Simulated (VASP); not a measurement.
Write the native input for VASP 6.6.1 that does the following.

```yaml
Task: single point
Functional: r2SCAN
Potentials_or_basis: VASP PAW PBE potentials, release 64 (Si, Te)
Cutoff: 440 eV
k_mesh: 6 × 6 × 1
Occupations: fermi-dirac, width 0.02 eV
Spin: no spin polarisation
Dipole_correction: yes
Further_INCAR_settings: ALGO = Normal; EDIFF = 1e-06; NBANDS = 15
```

The system is SiTe2, a slab with vacuum.

```xyz
3
Lattice="3.8016 0.0000 0.0000 -1.9008 3.2923 0.0000 0.0000 0.0000 29.9048" Properties=species:S:1:pos:R:3 pbc="T T T"
Si    0.0000    0.0000    9.0000
Te    0.0000    2.1949   10.5997
Te    1.9008    1.0974    7.4003
```

The input as run:

POSCAR

```
SiTe2
1.0
    3.8016295439      0.0000000000      0.0000000000
   -1.9008147719      3.2923077608      0.0000000000
    0.0000000000      0.0000000000     29.9047523224
Si Te
1 2
Direct
    0.0000000000      0.0000000000      0.3009555104
    0.3333333333      0.6666666667      0.3544500925
    0.6666666667      0.3333333333      0.2474609284
```

INCAR.step1

```
SYSTEM = SiTe2
PREC = Accurate
ENCUT = 440
ISMEAR = -1
SIGMA = 0.02
LREAL = .FALSE.
LASPH = .TRUE.
NELM = 120
LDIPOL = .TRUE.
IDIPOL = 3
DIPOL = 0.5 0.5 0.301
NBANDS = 15
GGA = PE
ALGO = Normal
EDIFF = 1E-5
LWAVE = .TRUE.
LCHARG = .FALSE.
GGA_COMPAT = .FALSE.
NELMDL = -8
```

INCAR.step2

```
SYSTEM = SiTe2
PREC = Accurate
ENCUT = 440
EDIFF = 1E-6
ISMEAR = -1
SIGMA = 0.02
LREAL = .FALSE.
LASPH = .TRUE.
NELM = 120
ALGO = Normal
ISIF = 2
LWAVE = .FALSE.
LCHARG = .TRUE.
LDIPOL = .TRUE.
IDIPOL = 3
DIPOL = 0.5 0.5 0.301
METAGGA = R2SCAN
LMIXTAU = .TRUE.
LELF = .TRUE.
LVHAR = .TRUE.
LVACPOTAV = .TRUE.
NBANDS = 15
ISTART = 1
GGA_COMPAT = .FALSE.
```

KPOINTS

```
regular mesh
0
G
  6 6 1
  0 0 0
```

Potentials or basis: VASP PAW PBE potentials, release 64 (Si, Te).

Command:

```console
$ cat potpaw_PBE.64/Si/POTCAR potpaw_PBE.64/Te/POTCAR > POTCAR
$ cp INCAR.step1 INCAR
$ mpirun -np 1 vasp_std > vasp.out
$ cp INCAR.step2 INCAR
$ mpirun -np 1 vasp_std > vasp.out
```

Results of the run:

- Largest force: 0.033 eV/Å
- Band gap on the k mesh: zero (bands 8 and 9 overlap by 0.46 eV)
- Work function of the upper face: 4.95 eV
- Work function of the lower face: 4.95 eV

Caveat: the PAW data sets were made with another functional, which shifts forces and pressure a little; spin-orbit coupling is left out, which moves the levels of the heavy elements.

It took 7.8 min on 1 thread of Intel Xeon 8481C, on a shared host, peak memory 0.45 GiB.
